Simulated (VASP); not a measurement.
# ZrSe6 (P6/mmm) in VASP: further runs, part 2 of 2

VASP 6.6.1.

## (3) Single point, PBE, collinear spin

This run uses another cell than the first one, of 28.81 Å³/atom.

Contents of INCAR:

```
ALGO     = Normal         # electronic algorithm
EDIFF    = 1E-7           # SCF threshold, eV
ENCUT    = 520            # plane-wave cutoff, eV
GGA      = PE             # functional
ISIF     = 2              # what is computed and relaxed
ISMEAR   = 0              # smearing method
ISPIN    = 2              # spin polarisation
LASPH    = T              # aspherical terms in the spheres
LCHARG   = F              # write CHGCAR
LMAXMIX  = 4              # l up to which the mixer works
LORBIT   = 11             # projections on sites
LREAL    = F              # projectors in reciprocal space
LWAVE    = F              # write WAVECAR
MAGMOM   = 1 0 0 0 0 0 0  # initial moments
NBANDS   = 37             # bands
NELM     = 150            # most SCF steps
PREC     = Accurate       # precision mode
SIGMA    = 0.1            # smearing width, eV
```

Contents of KPOINTS:

```
k-points
0
Gamma
  3 3 6
```

Contents of POSCAR:

```
ZrSe6
1.0
    8.3893639984      0.0000000000      0.0000000000
   -4.1946819992      7.2654023442      0.0000000000
    0.0000000000      0.0000000000      3.3087045403
Zr Se
1 6
Direct
    0.0000000000      0.0000000000      0.0000000000
    0.3014636171      0.0000000000      0.5000000000
    0.6985363829      0.0000000000      0.5000000000
    0.0000000000      0.3014636171      0.5000000000
    0.0000000000      0.6985363829      0.5000000000
    0.6985363829      0.6985363829      0.5000000000
    0.3014636171      0.3014636171      0.5000000000
```

Potentials or basis: VASP PAW PBE potentials, release 64 (Zr_sv, Se).

Run with:

```console
$ cat potpaw_PBE.64/Zr_sv/POTCAR potpaw_PBE.64/Se/POTCAR > POTCAR
$ mpirun -np 1 vasp_std > vasp.out
```

OUTCAR:

```text
EDIFF = 1E-7
   ENCUT = 520
   GGA = PE
   ISIF = 2
   ISMEAR = 0
   ISPIN = 2
   LASPH = T
   LORBIT = 11
   LREAL = F
   NELM = 150
   PREC = Accurate

 ion  position               nearest neighbor table
   1  0.000  0.000  0.000-   4 3.02   5 3.02   6 3.02   7 3.02   4 3.02   5 3.02   6 3.02   7 3.02
                             2 3.02   3 3.02   2 3.02   3 3.02
   2  0.301  0.000  0.500-   5 2.53   7 2.53   1 3.02   1 3.02
   3  0.699  0.000  0.500-   4 2.53   6 2.53   1 3.02   1 3.02
   4  0.000  0.301  0.500-   3 2.53   7 2.53   1 3.02   1 3.02
   5  0.000  0.699  0.500-   2 2.53   6 2.53   1 3.02   1 3.02
   6  0.699  0.699  0.500-   3 2.53   5 2.53   1 3.02   1 3.02
   7  0.301  0.301  0.500-   2 2.53   4 2.53   1 3.02   1 3.02

  LATTYP: Found a hexagonal cell.
 ALAT       =     8.3893639984
 C/A-ratio  =     0.3943927741

  Lattice vectors:

 A1 = (   8.3893639984,   0.0000000000,   0.0000000000)
 A2 = (  -4.1946819992,   7.2654023442,   0.0000000000)
 A3 = (   0.0000000000,   0.0000000000,   3.3087045403)

Analysis of symmetry for initial positions (statically):
=====================================================================
 Subroutine PRICEL returns:
 Original cell was already a primitive cell.

 Routine SETGRP: Setting up the symmetry group for a
 hexagonal supercell.

 Subroutine GETGRP returns: Found 24 space group operations
 (whereof 24 operations were pure point group operations)
 out of a pool of 24 trial point group operations.

The static configuration has the point symmetry D_6h.

Analysis of symmetry for dynamics (positions and initial velocities):
=====================================================================
 Subroutine PRICEL returns:
 Original cell was already a primitive cell.

 Routine SETGRP: Setting up the symmetry group for a
[... 175 lines left out ...]
 k-point     1 :       0.0000    0.0000    0.0000
  band No.  band energies     occupation
      1     -46.2852      1.00000
      2     -24.3618      1.00000
      3     -24.3618      1.00000
      4     -24.0188      1.00000
      5     -12.4375      1.00000
      6     -11.3429      1.00000
[... 457 lines left out ...]
     35       8.2385      0.00000
     36       8.2385      0.00000
 Fermi energy:         3.4939065320

 spin component 2

 k-point     1 :       0.0000    0.0000    0.0000
  band No.  band energies     occupation
      1     -46.2850      1.00000
      2     -24.3617      1.00000
      3     -24.3617      1.00000
      4     -24.0185      1.00000
      5     -12.4374      1.00000
      6     -11.3429      1.00000
[... 457 lines left out ...]
     35       8.2385      0.00000
     36       8.2385      0.00000
 [bands above 36 left out]

------------------------ aborting loop because EDIFF is reached ----------------------------------------

  FORCE on cell =-STRESS in cart. coord.  units (eV):
  Direction    XX          YY          ZZ          XY          YZ          ZX
  --------------------------------------------------------------------------------------
  -------------------------------------------------------------------------------------
  Total        0.0940836      0.0940836     -0.0306858      0.0000000      0.0000000      0.0000000
  in kB        0.7474426      0.7474426     -0.2437818      0.0000000      0.0000000      0.0000000
  external PRESSURE =       0.4170345 kB  Pullay stress =       0.0000000 kB

 VOLUME and BASIS-vectors are now :
 -----------------------------------------------------------------------------
  energy-cutoff  :      520.00
  volume of cell :      201.67
      direct lattice vectors                 reciprocal lattice vectors
     8.389363998  0.000000000  0.000000000     0.119198547  0.068819313  0.000000000
    -4.194681999  7.265402344  0.000000000     0.000000000  0.137638627  0.000000000
     0.000000000  0.000000000  3.308704540     0.000000000  0.000000000  0.302233091

 POSITION                                       TOTAL-FORCE (eV/Angst)
 -----------------------------------------------------------------------------------
      0.00000      0.00000      0.00000        -0.000000      0.000000      0.000000
      2.52909      0.00000      1.65435         0.008484      0.000000     -0.000000
      5.86028      0.00000      1.65435        -0.008484      0.000000      0.000000
     -1.26454      2.19025      1.65435        -0.004242      0.007347     -0.000000
     -2.93014      5.07515      1.65435         0.004242     -0.007347      0.000000
      2.93014      5.07515      1.65435        -0.004242     -0.007347      0.000000
      1.26454      2.19025      1.65435         0.004242      0.007347     -0.000000
 -----------------------------------------------------------------------------------
    total drift:                               -0.000000      0.000000      0.000000

  FREE ENERGIE OF THE ION-ELECTRON SYSTEM (eV)
  ---------------------------------------------------
  free  energy   TOTEN  =       -29.7336850888 eV

  energy  without entropy=      -29.6978366174  energy(sigma->0) =      -29.71576085

 total charge

# of ion       s       p       d       tot
------------------------------------------
    1        2.114   5.947   1.593   9.653
    2        1.519   2.153   0.053   3.725
    3        1.519   2.153   0.053   3.725
    4        1.519   2.153   0.053   3.725
    5        1.519   2.153   0.053   3.725
    6        1.519   2.153   0.053   3.725
    7        1.519   2.153   0.053   3.725
--------------------------------------------------
tot         11.229  18.865   1.909  32.003

 magnetization (x)

# of ion       s       p       d       tot
------------------------------------------
    1        0.000   0.000   0.000   0.000
    2        0.000   0.000   0.000   0.000
    3        0.000   0.000   0.000   0.000
    4        0.000   0.000   0.000   0.000
    5        0.000   0.000   0.000   0.000
    6        0.000   0.000   0.000   0.000
    7        0.000   0.000   0.000   0.000
--------------------------------------------------
tot          0.000   0.000   0.000   0.000
```

OSZICAR:

```text
N       E                     dE             d eps       ncg     rms          rms(c)
DAV:   1     0.318467527826E+03    0.31847E+03   -0.20100E+04  1776   0.111E+03
DAV:   2    -0.390350434904E+01   -0.32237E+03   -0.30749E+03  2287   0.233E+02
DAV:   3    -0.298097849565E+02   -0.25906E+02   -0.25168E+02  2560   0.626E+01
[... 14 lines left out ...]
DAV:  18    -0.297336841132E+02   -0.38858E-06   -0.34336E-07  1955   0.216E-03    0.170E-03
DAV:  19    -0.297336844222E+02   -0.30898E-06   -0.32792E-07  1963   0.207E-03    0.135E-03
DAV:  20    -0.297336846924E+02   -0.27017E-06   -0.41698E-07  1949   0.225E-03    0.110E-03
DAV:  21    -0.297336850006E+02   -0.30820E-06   -0.16369E-06  1866   0.442E-03    0.589E-04
DAV:  22    -0.297336850888E+02   -0.88213E-07   -0.93119E-07  1993   0.328E-03
   1 F= -.29733685E+02 E0= -.29715761E+02  d E =-.358485E-01  mag=     0.0002
```

stdout:

```text
POSCAR found type information on POSCAR ZrSe
 POSCAR found :  2 types and       7 ions
 scaLAPACK will be used
 LDA part: xc-table for (Slater+PW92), standard interpolation
 POSCAR, INCAR and KPOINTS ok, starting setup
 FFT: planning ... GRIDC
 FFT: planning ... GRID_SOFT
 FFT: planning ... GRID
 WAVECAR not read
 entering main loop
```

Run time: 3.6 min. Hardware: 1 thread of Intel Xeon 6975P-C (Granite Rapids), shared host; peak memory 0.47 GiB.

Results:

```yaml
Free_energy: -29.7337 eV
Pressure: 0.0 GPa
Largest_force: 0.008 eV/Å
Band_gap_on_the_k_mesh: zero (filled and empty bands overlap)
Net_moment: 0.00 μB per cell
Valence_electrons_inside_the_program's_atomic_spheres: Zr 9.65; Se 3.73
```

Forces in eV/Å, atoms in the order of the input:
```
Zr   0.000  0.000  0.000
Se   0.008  0.000  0.000
Se  -0.008  0.000  0.000
Se  -0.004  0.007  0.000
Se   0.004 -0.007  0.000
Se  -0.004 -0.007  0.000
Se   0.004  0.007  0.000
```

Stress tensor (GPa, compression positive):
```
 0.07  0.00  0.00
 0.00  0.07  0.00
 0.00  0.00 -0.02
```

Levels at points of the mesh, in eV from the Fermi level:
Spin up:
| k point | band 20 | band 21 | band 22 | band 23 | band 24 | band 25 | band 26 | band 27 | band 28 | band 29 |
| --- | --- | --- | --- | --- | --- | --- | --- | --- | --- | --- |
| (0.00, 0.00, 0.00) | -1.55 | -1.55 | -1.23 | -0.11 | -0.11 | 0.28 | 0.28 | 1.43 | 1.51 | 2.26 |
| (0.00, 0.00, 0.50) | -3.86 | -3.86 | -2.17 | -0.79 | -0.79 | 0.40 | 0.40 | 1.42 | 1.42 | 1.71 |
Spin down:
```
           k point  band 20  band 21  band 22  band 23  band 24  band 25  band 26  band 27  band 28  band 29
(0.00, 0.00, 0.00)    -1.55    -1.55    -1.23    -0.11    -0.11     0.28     0.28     1.43     1.51     2.26
(0.00, 0.00, 0.50)    -3.86    -3.86    -2.17    -0.79    -0.79     0.40     0.40     1.42     1.42     1.71
```

Caveat: this functional lacks dispersion, which binds layers or chains, so the pressure and a relaxed spacing across them are unreliable.
